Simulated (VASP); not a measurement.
Write the native input for VASP 6.6.1 that does the following.

| Item | Value |
| --- | --- |
| Task | single point |
| Functional | LDA |
| Potentials or basis | VASP PAW LDA potentials, release 64 (Th, S) |
| Cutoff | 520 eV |
| k mesh | 10 × 10 × 4 |
| Occupations | gaussian, width 0.05 eV |
| Spin | no spin polarisation |
| Dipole correction | no |
| Further INCAR settings | ALGO = Normal; EDIFF = 1e-06; NBANDS = 26 |

The structure of ThS lies in POSCAR:

```
ThS
1.0
    3.6292857312      0.0000000000      0.0000000000
   -1.8146428656      3.1430536408      0.0000000000
    0.0000000000      0.0000000000      7.8921096388
Th S
2 2
Direct
    0.0000000000      0.0000000000      0.0000000000
    0.0000000000      0.0000000000      0.5000000000
    0.3333333333      0.6666666667      0.2500000000
    0.6666666667      0.3333333333      0.7500000000
```

The input as run:

INCAR

```
SYSTEM = ThS
ALGO     = Normal         ! electronic algorithm
EDIFF    = 1E-6           ! SCF threshold, eV
ENCUT    = 520            ! plane-wave cutoff, eV
GGA      = CA             ! functional
ISIF     = 2              ! what is computed and relaxed
ISMEAR   = 0              ! smearing method
LASPH    = .TRUE.         ! aspherical terms in the spheres
LCHARG   = .TRUE.         ! write CHGCAR
LELF     = .TRUE.         ! ELF
LREAL    = .FALSE.        ! projectors in reciprocal space
LVHAR    = .TRUE.       
LWAVE    = .FALSE.        ! write WAVECAR
NBANDS   = 26             ! bands
NELM     = 100            ! most SCF steps
PREC     = Accurate       ! precision mode
SIGMA    = 0.05           ! smearing width, eV
```

KPOINTS

```
k-points
0
G
  10 10 4
  0 0 0
```

Potentials or basis: VASP PAW LDA potentials, release 64 (Th, S).

Command:

```sh
$ cat potpaw_LDA.64/Th/POTCAR potpaw_LDA.64/S/POTCAR > POTCAR
$ mpirun -np 1 vasp_std > vasp.out
```

It gave:

The pressure is 0.2 GPa and the band gap on the k mesh is zero (bands 18 and 19 overlap by 0.55 eV).

Caveat: spin-orbit coupling is left out, which moves the levels of the heavy elements.

Wall time 110 s on 1 thread of Intel(R) Xeon(R) Platinum 8259CL CPU @ 2.50GHz (Skylake/Cascade Lake), on a shared host, peak memory 0.24 GiB.
